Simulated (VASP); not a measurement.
Input of a VASP 6.6.1 run:

The input INCAR:

```
PREC     = Accurate       # precision mode
ENCUT    = 600            # plane-wave cutoff, eV
EDIFF    = 1E-6           # SCF threshold, eV
ISMEAR   = 0              # smearing method
SIGMA    = 0.1            # smearing width, eV
LREAL    = F              # projectors in reciprocal space
LASPH    = T              # aspherical terms in the spheres
NELM     = 200            # most SCF steps
ALGO     = Normal         # electronic algorithm
ISIF     = 2              # what is computed and relaxed
LWAVE    = F              # write WAVECAR
LCHARG   = T              # write CHGCAR
ISPIN    = 2              # spin polarisation
MAGMOM   = 0 0 0 1        # initial moments
LORBIT   = 11             # projections on sites
GGA      = PE             # functional
LELF     = T              # ELF
LVHAR    = T            
NBANDS   = 18             # bands
GGA_COMPAT= F
```

Contents of KPOINTS:

```
Automatic mesh
0
Gamma
  6 6 6
```

File POSCAR:

```
B3C
1.0
    3.3861193300      0.0000000000      0.0000000000
    0.0000000000      3.3861193300      0.0000000000
    0.0000000000      0.0000000000      3.3861193300
B C
3 1
Direct
    0.5000000000      0.0000000000      0.0000000000
    0.0000000000      0.5000000000      0.0000000000
    0.0000000000      0.0000000000      0.5000000000
    0.5000000000      0.5000000000      0.5000000000
```

Potentials or basis: VASP PAW PBE potentials, release 64 (B, C).

The run is started by

```console
$ cat potpaw_PBE.64/B/POTCAR potpaw_PBE.64/C/POTCAR > POTCAR
$ mpirun -np 1 vasp_std > vasp.out
```

(1) Predict the pressure.

(2) Estimate the net moment.

## Answers

(1) -39.6 GPa.

(2) 0.00 μB per cell.

Caveat: the cell stands under tension.

The PBE single point behind this (4 atoms in its input) took 23 s of wall time on one MPI rank of Intel Xeon 8481C. The host was shared with other jobs.
